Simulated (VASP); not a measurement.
Runs of VASP 6.6.1 on Co. The structure is that of space group Fd-3m (No. 227), or close to it. The cells are those of the table. This isn't the form of Co at room conditions, which is hcp.

```csv
task,level,cell,cutoff (eV),gap on the mesh (eV),pressure (GPa),moment (μB)
electric field gradients,RPBE,"a = 3.591 Å, angles 60.0°, 2 atoms",520,none,(b),3.46
electric field gradients,PBE,"a = 3.615 Å, angles 60.0°, 2 atoms",520,none,-2.4,3.46
relaxation of cell and atoms,PBE,"relaxed from a = 3.582 Å, angles 60.0°, 2 atoms",600,none,0.0,3.44
electric field gradients,PBE,"a = 3.591 Å, angles 60.0°, 2 atoms",520,none,(a),3.45
```

Alike in all rows: potentials or basis VASP PAW PBE potentials, release 64 (Co); spin collinear, ferromagnetic start; k mesh 12 × 12 × 12; smearing fermi-dirac 0.05 eV.

Q: Estimate the missing entries.

A: (a) -0.6; (b) 2.8.

Caveats: the PAW data sets were made with another functional, which shifts forces and pressure a little (at least some runs); the relaxation stopped at its first step, so nothing moved (at least some runs).

A gap of «none» marks levels without a gap at the run's occupations.

Run times: 4 timed runs behind this (inputs of 2 atoms) needed 43 to 75 s of wall time each, on one MPI rank of Intel Xeon 6975P-C (Granite Rapids). For example: PBE cell relaxation, 43 s. Launch command: `mpirun -np 1 vasp_std > vasp.out`. The hosts were shared with other jobs, which can slow a run.
